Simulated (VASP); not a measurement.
# V3F (R-3m) in VASP: notebook, part 2 of 3

VASP 6.6.1. The steps go on from the part before.

### Step 3. Single point, PBE

This run uses another cell than the first one, of 13.16 Å³/atom, 1.002 times its volume.

File INCAR:

```
SYSTEM = V3F
PREC = Accurate
ENCUT = 520
EDIFF = 1E-6
ISMEAR = 0
SIGMA = 0.1
LREAL = .FALSE.
LASPH = .TRUE.
NELM = 60
ALGO = Normal
ISIF = 2
LWAVE = .FALSE.
LCHARG = .FALSE.
GGA = PE
NBANDS = 31
```

File KPOINTS:

```
regular mesh
0
G
  12 12 12
  0 0 0
```

File POSCAR:

```
V3F
1.0
    2.2934314086      1.3241132411      2.8885072196
   -2.2934314086      1.3241132411      2.8885072196
    0.0000000000     -2.6482264822      2.8885072195
V F
3 1
Direct
    0.2513583422      0.2513583422      0.2513583422
    0.7486416578      0.7486416578      0.7486416578
    0.5000000000      0.5000000000      0.5000000000
    0.0000000000      0.0000000000      0.0000000000
```

Potentials or basis: VASP PAW PBE potentials, release 64 (V_sv, F).

Launch:

```console
> cat potpaw_PBE.64/V_sv/POTCAR potpaw_PBE.64/F/POTCAR > POTCAR
> mpirun -np 1 vasp_std > vasp.out
```

Run time: 5.9 min. Hardware: 1 thread of Oxide Virtual Turin-like, shared host; peak memory 0.32 GiB.

The run converged. Its results:

```yaml
Free_energy: -27.8133 eV
Pressure: 0.5 GPa
Largest_force: 0.104 eV/Å
Band_gap_on_the_k_mesh: zero (band 23 reaches 8.24 eV, above the bottom of band 24 at 7.85 eV)
```

Forces on the atoms (eV/Å):
```
V    0.000  0.000 -0.104
V    0.000  0.000  0.104
V    0.000  0.000  0.000
F    0.000  0.000  0.000
```

Stress tensor (GPa, compression positive):
```
-0.05  0.00  0.00
 0.00 -0.05  0.00
 0.00  0.00  1.61
```

Levels at points of the mesh, in eV from the Fermi level:
| k point | band 19 | band 20 | band 21 | band 22 | band 23 | band 24 | band 25 | band 26 | band 27 | band 28 |
| --- | --- | --- | --- | --- | --- | --- | --- | --- | --- | --- |
| (0.00, 0.00, 0.00) | -2.24 | -0.91 | -0.24 | -0.24 | -0.17 | -0.17 | 1.39 | 1.44 | 1.44 | 2.30 |
| (0.50, 0.00, 0.00) | -1.18 | -0.96 | -0.77 | -0.53 | -0.32 | 0.10 | 0.32 | 0.47 | 0.82 | 1.38 |
| (0.50, 0.50, 0.00) | -1.06 | -0.77 | -0.72 | -0.68 | -0.59 | 0.85 | 0.91 | 1.34 | 1.93 | 2.29 |
| (0.50, 0.50, 0.50) | -0.79 | -0.69 | -0.69 | -0.14 | -0.09 | 0.19 | 0.19 | 0.85 | 0.85 | 1.77 |

Caveat: the run has no spin polarisation. With open d or f shells a metallic result of PBE can be an artefact of self-interaction; +U or a hybrid may open a gap.

### Step 4. Single point, PBE

This run uses another cell than the first one, of 13.16 Å³/atom, 1.002 times its volume.

File INCAR:

```
  PREC = Accurate
  ENCUT = 520
  EDIFF = 1E-6
  ISMEAR = 0
  SIGMA = 0.1
  LREAL = False
  LASPH = True
  NELM = 100
  ALGO = Normal
  ISIF = 2
  LWAVE = False
  LCHARG = True
  GGA = PE
  LELF = True
  LVHAR = True
  NBANDS = 31
```

File KPOINTS:

```
regular mesh
0
Gamma
  12 12 12
```

POSCAR is that of step 3.

Potentials or basis: VASP PAW PBE potentials, release 64 (V_sv, F).

Launch:

```console
> cat potpaw_PBE.64/V_sv/POTCAR potpaw_PBE.64/F/POTCAR > POTCAR
> mpirun -np 1 vasp_std > vasp.out
```

OUTCAR:

```text
PREC = Accurate
   ENCUT = 520
   EDIFF = 1E-6
   ISMEAR = 0
   LREAL = False
   LASPH = True
   NELM = 100
   ISIF = 2
   GGA = PE

 ion  position               nearest neighbor table
   1  0.251  0.251  0.251-   3 2.15   4 2.18   3 2.75   3 2.75   3 2.75
   2  0.749  0.749  0.749-   3 2.15   4 2.18   3 2.75   3 2.75   3 2.75
   3  0.500  0.500  0.500-   1 2.15   2 2.15   1 2.75   2 2.75   1 2.75   1 2.75   2 2.75   2 2.75

   4  0.000  0.000  0.000-   1 2.18   2 2.18

  LATTYP: Found a trigonal (rhomboedric) cell.
 ALAT       =     3.9187469246
 COS(alpha) =     0.3149739725

  Lattice vectors:

 A1 = (   2.2934314086,   1.3241132411,   2.8885072196)
 A2 = (  -2.2934314086,   1.3241132411,   2.8885072196)
 A3 = (   0.0000000000,  -2.6482264822,   2.8885072195)

Analysis of symmetry for initial positions (statically):
=====================================================================
 Subroutine PRICEL returns:
 Original cell was already a primitive cell.

 Routine SETGRP: Setting up the symmetry group for a
 trigonal (rhombohedral) supercell.

 Subroutine GETGRP returns: Found 12 space group operations
 (whereof 12 operations were pure point group operations)
 out of a pool of 12 trial point group operations.

The static configuration has the point symmetry D_3d.

Analysis of symmetry for dynamics (positions and initial velocities):
=====================================================================
 Subroutine PRICEL returns:
 Original cell was already a primitive cell.

 Routine SETGRP: Setting up the symmetry group for a
 trigonal (rhombohedral) supercell.

 Subroutine GETGRP returns: Found 12 space group operations
 (whereof 12 operations were pure point group operations)
 out of a pool of 12 trial point group operations.

The dynamic configuration has the point symmetry D_3d.

[... 112 lines left out ...]
   PSTRESS=    0.0 pullay stress
   NELECT =      46.0000    total number of electrons
   NUPDOWN=      -1.0000    fix difference up-down
   EMIN   =  10.00;   EMAX   =-10.00  energy-range for DOS
   EFERMI =   0.00;   METHOD = LEGACY
   ISMEAR =     0;   SIGMA  =   0.10  broadening in eV -4-tet -1-fermi 0-gaus
   EFERMI_NEDOS =   21; number of points for ismear=-14 and -15
   IALGO  =     38    algorithm
   IMIX   =      4    mixing-type and parameters
     AMIX     =   0.40;   BMIX     =  1.00
     AMIX_MAG =   1.60;   BMIX_MAG =  1.00
  volume/ion in A,a.u.               =      13.16        88.79
  Fermi-wavevector in a.u.,A,eV,Ry     =   1.565245  2.957884 33.334151  2.449991
  Thomas-Fermi vector in A             =   2.667749
   LORBIT       =      0    0 simple, 1 ext, 2 COOP (PROOUT), +10 PAW based schemes
   GGA     = PE    functional components
   LHFCALC =     F    Hartree Fock is set to
   AEXX    =    0.0000 exact exchange contribution
   IVDW    =     0    specifies the selected vdW correction
   LEPSILON=     F    determine dielectric tensor
   LRPA    =     F    only Hartree local field effects (RPA)
 non-spin polarized calculation
 Gauss-broadening in eV      SIGMA  =   0.10
  energy-cutoff  :      520.00
  volume of cell :       52.63
 maximum number of plane-waves:      1445
 NGX is ok and might be reduce to    30
   NGX = 15   NGY = 15   NGZ = 15

 number of electron      45.9999985 magnetization

 Free energy of the ion-electron system (eV)
  ---------------------------------------------------
  ext. energy  EPLUGINS =         0.00000000
  ---------------------------------------------------
  free energy    TOTEN  =       -27.81330625 eV

  energy without entropy =      -27.79285097  energy(sigma->0) =      -27.80307861

 E-fermi :   8.0577     XC(G=0): -12.0947

 val. band max:        8.0575987616   @ k =   0.5000   0.5000   0.3333
 cond. band min:       8.0577786458   @ k =  -0.2500   0.0833   0.0833
 fundamental gap:      0.0001798842
 Fermi energy:         8.0577207690

 k-point     1 :       0.0000    0.0000    0.0000
  band No.  band energies     occupation
      1     -55.9455      2.00000
      2     -55.8376      2.00000
      3     -55.0152      2.00000
      4     -30.2856      2.00000
      5     -29.8217      2.00000
      6     -29.8217      2.00000
[... 805 lines left out ...]
     30      10.7870      0.00000
     31      11.3456      0.00000

 [... further k-points ...]
[... 5 lines left out ...]
  --------------------------------------------------------------------------------------
  -------------------------------------------------------------------------------------
  Total       -0.0164981     -0.0164981      0.5279763      0.0000000     -0.0000000      0.0000000
  in kB       -0.5022362     -0.5022362     16.0727212      0.0000000     -0.0000000      0.0000000
  external PRESSURE =       5.0227496 kB  Pullay stress =       0.0000000 kB

 VOLUME and BASIS-vectors are now :
 -----------------------------------------------------------------------------
  energy-cutoff  :      520.00
  volume of cell :       52.63
      direct lattice vectors                 reciprocal lattice vectors
     2.293431409  1.324113241  2.888507220     0.218013932  0.125870403  0.115399862
    -2.293431409  1.324113241  2.888507220    -0.218013932  0.125870403  0.115399862
     0.000000000 -2.648226482  2.888507220     0.000000000 -0.251740805  0.115399862

 POSITION                                       TOTAL-FORCE (eV/Angst)
 -----------------------------------------------------------------------------------
      0.00000      0.00000      2.17815        -0.000000      0.000000     -0.103519
      0.00000      0.00000      6.48737        -0.000000      0.000000      0.103519
      0.00000      0.00000      4.33276         0.000000     -0.000000     -0.000000
      0.00000      0.00000      0.00000        -0.000000     -0.000000      0.000000
 -----------------------------------------------------------------------------------
    total drift:                               -0.000000     -0.000000      0.000000

  FREE ENERGIE OF THE ION-ELECTRON SYSTEM (eV)
  ---------------------------------------------------
  free  energy   TOTEN  =       -27.8133062489 eV

  energy  without entropy=      -27.7928509724  energy(sigma->0) =      -27.80307861
```

OSZICAR:

```text
N       E                     dE             d eps       ncg     rms          rms(c)
DAV:   1     0.648236207938E+03    0.64824E+03   -0.27345E+04 11734   0.169E+03
DAV:   2     0.764983472629E+01   -0.64059E+03   -0.61914E+03 12082   0.555E+02
DAV:   3    -0.306879822103E+02   -0.38338E+02   -0.36807E+02 16391   0.141E+02
DAV:   4    -0.315500294563E+02   -0.86205E+00   -0.85734E+00 12820   0.186E+01
DAV:   5    -0.315604895376E+02   -0.10460E-01   -0.10453E-01 13547   0.244E+00    0.275E+01
DAV:   6    -0.358127541789E+02   -0.42523E+01   -0.77748E+01 15516   0.731E+01    0.266E+01
DAV:   7    -0.283267089490E+02    0.74860E+01   -0.41064E+01 15505   0.421E+01    0.101E+01
DAV:   8    -0.281535899649E+02    0.17312E+00   -0.10325E+01 14930   0.226E+01    0.767E+00
DAV:   9    -0.278169301033E+02    0.33666E+00   -0.12095E+00 15354   0.837E+00    0.154E+00
DAV:  10    -0.278185409938E+02   -0.16109E-02   -0.16073E-01 15393   0.257E+00    0.860E-01
DAV:  11    -0.278137563344E+02    0.47847E-02   -0.47006E-02 16286   0.185E+00    0.238E-01
DAV:  12    -0.278137071592E+02    0.49175E-04   -0.20034E-03 12375   0.364E-01    0.240E-01
DAV:  13    -0.278133186633E+02    0.38850E-03   -0.15288E-03 15082   0.278E-01    0.451E-02
DAV:  14    -0.278133113765E+02    0.72868E-05   -0.19719E-04 14082   0.103E-01    0.247E-02
DAV:  15    -0.278133070035E+02    0.43730E-05   -0.11389E-05 13471   0.301E-02    0.770E-03
DAV:  16    -0.278133062489E+02    0.75450E-06   -0.62082E-07  7632   0.671E-03
   1 F= -.27813306E+02 E0= -.27803079E+02  d E =-.204553E-01
```

Wall time 6.8 min (1 thread of Oxide Virtual Turin-like, shared host); peak memory 0.31 GiB.

What came out:

| Item | Value |
| --- | --- |
| Free energy | -27.8133 eV |
| Pressure | 0.5 GPa |
| Largest force | 0.104 eV/Å |
| Band gap on the k mesh | zero (band 23 reaches 8.24 eV, above the bottom of band 24 at 7.85 eV) |

Forces in eV/Å, atoms in the order of the input:
```
V    0.000  0.000 -0.104
V    0.000  0.000  0.104
V    0.000  0.000  0.000
F    0.000  0.000  0.000
```

Caveat: the run has no spin polarisation. With open d or f shells a metallic result of PBE can be an artefact of self-interaction; +U or a hybrid may open a gap.

(Continued in part 3 of 3.)
